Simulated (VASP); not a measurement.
**BeGa15HN16 (a cell with a defect): single point with PBE**

The system is BeGa15HN16 (a cell with a defect).

```xyz
33
Lattice="6.4372 0.0000 0.0000 -3.2186 5.5748 0.0000 0.0000 0.0000 10.4871" Properties=species:S:1:pos:R:3 pbc="T T T"
Ga    1.6528    0.9374    2.5280
Ga   -0.0663    1.9307    5.2967
Ga    1.6850    0.9611    7.8064
Ga    0.0071    1.8743   10.4678
Ga    0.0215    3.7203    2.6067
Ga   -1.6058    4.5475    5.2935
Ga    0.0462    3.7362    7.8905
Ga   -1.6057    4.6601   10.4681
Ga    4.8255    0.9567    2.6748
Ga    4.8462    0.9464    7.8436
Ga    3.2328    1.8791   10.4668
Ga    3.2354    3.6852    2.6750
Ga    1.6074    4.6652    5.2599
Ga    3.2419    3.7096    7.8456
Ga    1.6298    4.6734   10.5037
N     1.2593    0.7144    4.4709
N     0.0083    1.8633    1.9674
N     1.6310    0.9495    9.8137
N     0.0402    1.8822    7.2422
N     0.0068    3.7382    4.5954
N    -1.6023    4.6310    1.9658
N     0.0220    3.7409    9.8582
N    -1.5715    4.6527    7.2362
N     4.7105    1.0095    4.6678
N     3.2432    1.8643    1.9581
N     4.8383    0.9470    9.8302
N     3.2771    1.8888    7.0962
N     3.1842    3.5804    4.6566
N     1.6411    4.6652    2.0128
N     3.2267    3.7319    9.8301
N     1.6400    4.6621    7.2325
Be    3.5270    2.0495    5.3875
H     0.3998    0.2422    4.1149
```

| Item | Value |
| --- | --- |
| Program | VASP 6.6.1 |
| Task | single point |
| Functional | PBE |
| Potentials or basis | VASP PAW PBE potentials, release 64 (Ga_d, N, Be, H) |
| Cutoff | 520 eV |
| k mesh | 2 × 2 × 2, shifted |
| Occupations | fermi-dirac, width 0.01 eV |
| Spin | no spin polarisation |
| Dipole correction | no |
| Further INCAR settings | LREAL = Auto; ALGO = Normal; EDIFF = 1e-06; NBANDS = 161 |

| Property | Result |
| --- | --- |
| Pressure | -0.6 GPa |
| Largest force | 0.444 eV/Å |
| Band gap on the k mesh | 3.19 eV |

Forces on the atoms (eV/Å):
```
Ga  -0.078  0.000  0.011
Ga   0.024 -0.025  0.046
Ga  -0.057  0.011  0.068
Ga   0.055 -0.017  0.064
Ga  -0.057  0.044  0.063
Ga  -0.013 -0.077  0.063
Ga  -0.058  0.040  0.058
Ga   0.058 -0.030  0.063
Ga  -0.049  0.030  0.064
Ga  -0.062  0.035  0.048
Ga   0.051 -0.029  0.048
Ga  -0.024  0.045  0.005
Ga   0.025  0.002  0.094
Ga  -0.037  0.048  0.040
Ga   0.049 -0.034  0.046
N   -0.356  0.047 -0.262
N    0.017  0.007 -0.084
N   -0.008 -0.005 -0.054
N   -0.005  0.005 -0.066
N    0.094 -0.079 -0.087
N    0.029  0.023 -0.081
N    0.000 -0.013 -0.040
N    0.036  0.014  0.018
N   -0.065  0.074  0.006
N   -0.041 -0.013 -0.030
N    0.002  0.008 -0.066
N    0.010 -0.024 -0.139
N    0.292 -0.105  0.173
N   -0.003 -0.030 -0.030
N   -0.006 -0.006 -0.048
N   -0.010 -0.009 -0.063
Be   0.046 -0.002  0.027
H    0.140  0.066  0.043
```

Stress tensor (GPa, compression positive):
```
-0.20  0.33  0.43
 0.33 -0.46  0.28
 0.43  0.28 -1.13
```

Levels at points of the mesh, in eV from the valence-band top:
| k point | band 135 | band 136 | band 137 | band 138 | band 139 | band 140 | band 141 | band 142 | band 143 | band 144 |
| --- | --- | --- | --- | --- | --- | --- | --- | --- | --- | --- |
| (0.25, 0.25, 0.25) | -0.85 | -0.81 | -0.77 | -0.44 | -0.32 | 4.15 | 4.80 | 4.93 | 5.09 | 5.13 |

It took 35 min on 1 thread of Intel(R) Xeon(R) Platinum 8488C (Sapphire Rapids) (shared host), peak memory 0.71 GiB.

Caveat: the k points lie up to 0.56 Å⁻¹ apart.
